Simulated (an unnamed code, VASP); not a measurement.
# Two plane-wave programs on CdS

INCAR

```
SYSTEM = CdS
  PREC = Accurate
  ENCUT = 520
  EDIFF = 1E-6
  ISMEAR = -1
  SIGMA = 0.05
  LREAL = .False.
  LASPH = .True.
  NELM = 60
  ALGO = Normal
  ISIF = 2
  LWAVE = .False.
  LCHARG = .True.
  GGA = RP
  IVDW = 12
  LELF = .True.
  LVHAR = .True.
  NBANDS = 26
```

KPOINTS

```
Automatic mesh
0
Gamma
  7 7 4
  0 0 0
```

Contents of POSCAR:

```
CdS
1.0
    4.0652823512      0.0000000000      0.0000000000
   -2.0326411756      3.5206377897      0.0000000000
    0.0000000000      0.0000000000      6.5994716144
Cd S
2 2
Direct
    0.6666666667      0.3333333333      0.5000000000
    0.3333333333      0.6666666667      0.0000000000
    0.6666666667      0.3333333333      0.8750000000
    0.3333333333      0.6666666667      0.3750000000
```

File input.yaml:

```yaml
crystal:
  lattice:
    - [4.0652823512, 0.0, 0.0]
    - [-2.0326411756, 3.5206377897, 0.0]
    - [0.0, 0.0, 6.5994716144]
  atoms:
    - { symbol: Cd, position: [0.6666666667, 0.3333333333, 0.5] }
    - { symbol: Cd, position: [0.3333333333, 0.6666666667, 0.0] }
    - { symbol: S, position: [0.6666666667, 0.3333333333, 0.875] }
    - { symbol: S, position: [0.3333333333, 0.6666666667, 0.375] }
hamiltonian:
  xc: rpbe
  pseudopotentials: { kind: paw }
  dispersion: d3bj
kpoints:
  mp_grid: { grid: [7, 7, 4] }
scf:
  occupations: { method: fermi_dirac, width: 0.05 }
output:
  forces: true
  stress: true
  eigenvalues: true
```

Alike in both runs: task single point; functional RPBE; dispersion D3(BJ); k mesh 7 × 7 × 4; occupations fermi-dirac, width 0.05 eV; no spin polarisation.

```csv
,VASP,unnamed code
version,VASP 6.6.1,unnamed code
potentials or method,"VASP PAW PBE potentials, release 64 (Cd, S)",unnamed-code PAW
plane-wave cutoff (eV),520,420
valence electrons in the cell,36,52
```

VASP gave:

```
gap on the k mesh at the Fermi level (eV)                     : 1.53
least direct gap on the mesh (eV)                             : 1.53
pressure (GPa)                                                : -0.4
traceless stress, the component that is largest in VASP (GPa) : 0.39
rms of the force components (eV/Å)                            : 0.061
```

Task: Which values does the unnamed code return?

Result: gap on the k mesh at the Fermi level (eV): 1.52; least direct gap on the mesh (eV): 1.52; pressure (GPa): -0.9; traceless stress, the component that is largest in VASP (GPa): 0.38; rms of the force components (eV/Å): 0.061.

VASP's potentials were made for PBE, not for RPBE. Atom by atom the forces differ by 0.001 eV/Å (rms over components). VASP's potentials hold 36 valence electrons a cell and the unnamed code's 52, so a difference there can come from the potentials and not from the codes.

Noted on the unnamed code's run: odd divisions of the mesh miss points on the zone boundary, where band edges often lie, so the gap on the mesh can be too wide.

Time and hardware:

- unnamed code: 3.3 s of wall time on 2 threads of an Arm Neoverse V1, started by `dft run input.yaml --threads 2 --pin off --max-ram 5120MiB --backend cpu --events-out ev --progress --plain --runs-dir out`.

Each time is that of a single run on a host shared with other jobs, which can slow it. A run may also have computed things that aren't shown. The unnamed code was a development build. These times show the scale of the cost.
